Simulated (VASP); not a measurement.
# TiGa15As16 (a cell with a defect) (Ti_Ga m): single point with PBE

Crystal: TiGa15As16 (a cell with a defect) (Ti_Ga m).

```
Ga Ti As
1.0
    -5.66497    5.66497   -5.66497
     5.66497    5.66497    5.66497
     5.66497   -5.66497   -5.66497
Ga Ti As
15 1 16
Cartesian
  -0.0135 -0.0144 0.0135
  5.6784 -2.8460 -2.8469
  5.6784 0.0144 0.0135
  5.6515 2.8190 2.8469
  2.8469 -2.8460 -5.6784
  2.8469 2.8460 0.0135
  2.8325 5.6650 2.8325
  -0.0135 0.0144 -5.6784
  -0.0135 2.8460 -2.8469
  0.0135 5.6506 -0.0135
  5.6784 2.8460 -2.8181
  -2.8469 2.8190 -5.6515
  -2.8325 5.6650 -2.8325
  2.8181 2.8460 -5.6784
  2.8325 5.6650 -2.8325
  2.8325 0.0000 -2.8325
  4.2432 -4.2551 -4.2432
  4.2545 -1.4220 -1.4105
  4.2432 1.4107 1.4226
  4.2424 4.2542 4.2432
  1.4105 -1.4220 -4.2545
  1.4105 1.4220 -1.4105
  1.4226 4.2542 1.4218
  7.0876 1.4107 -1.4218
  -1.4226 1.4107 -4.2432
  -1.4218 4.2542 -1.4226
  4.2545 1.4220 -4.2545
  4.2432 4.2551 -1.4218
  -4.2432 4.2542 -4.2424
  1.4218 1.4107 -7.0876
  1.4218 4.2551 -4.2432
  1.4218 7.0749 -1.4218
```

```yaml
Program: VASP 6.6.1
Task: single point
Functional: PBE
Potentials_or_basis: VASP PAW PBE potentials, release 64 (Ga_d, Ti_sv, As)
Cutoff: 400 eV
k_mesh: 1 × 1 × 1, shifted
Occupations: gaussian, width 0.01 eV
Spin: no spin polarisation
```

```
Largest force : 0.027 eV/Å
```

Forces in eV/Å, atoms in the order of the input:
```
Ga  -0.016 -0.014  0.016
Ga   0.016 -0.016 -0.014
Ga   0.016  0.014  0.016
Ga  -0.016 -0.016  0.014
Ga   0.014 -0.016 -0.016
Ga   0.014  0.016  0.016
Ga   0.000  0.000  0.000
Ga  -0.016  0.014 -0.016
Ga  -0.016  0.016 -0.014
Ga   0.016 -0.014 -0.016
Ga   0.016  0.016  0.014
Ga  -0.014 -0.016  0.016
Ga   0.000  0.000  0.000
Ga  -0.014  0.016 -0.016
Ga   0.000  0.000  0.000
Ti   0.000  0.000  0.000
As   0.007  0.001 -0.007
As  -0.015  0.015 -0.015
As   0.007  0.007 -0.001
As   0.001 -0.007  0.007
As   0.015  0.015  0.015
As   0.015 -0.015 -0.015
As  -0.001 -0.007 -0.007
As  -0.001  0.007  0.007
As   0.001  0.007 -0.007
As   0.007 -0.007  0.001
As  -0.015 -0.015  0.015
As   0.007 -0.001  0.007
As  -0.007 -0.007 -0.001
As  -0.007  0.007  0.001
As  -0.007 -0.001 -0.007
As  -0.007  0.001  0.007
```

Levels at points of the mesh, in eV from the Fermi level:
```
           k point  band 141  band 142  band 143  band 144  band 145  band 146
(0.25, 0.25, 0.25)     -0.11     -0.11     -0.11      1.09      1.09      1.91
```

It took 2.4 min on 1 thread of Intel(R) Xeon(R) Platinum 8559C (Emerald Rapids), on a shared host, peak memory 0.57 GiB.

Caveat: the k points lie up to 0.78 Å⁻¹ apart; the cell carries a net charge on a neutralising background, which shifts energy and pressure; the cell is charged against a uniform background, so pressure and absolute levels hang on convention.
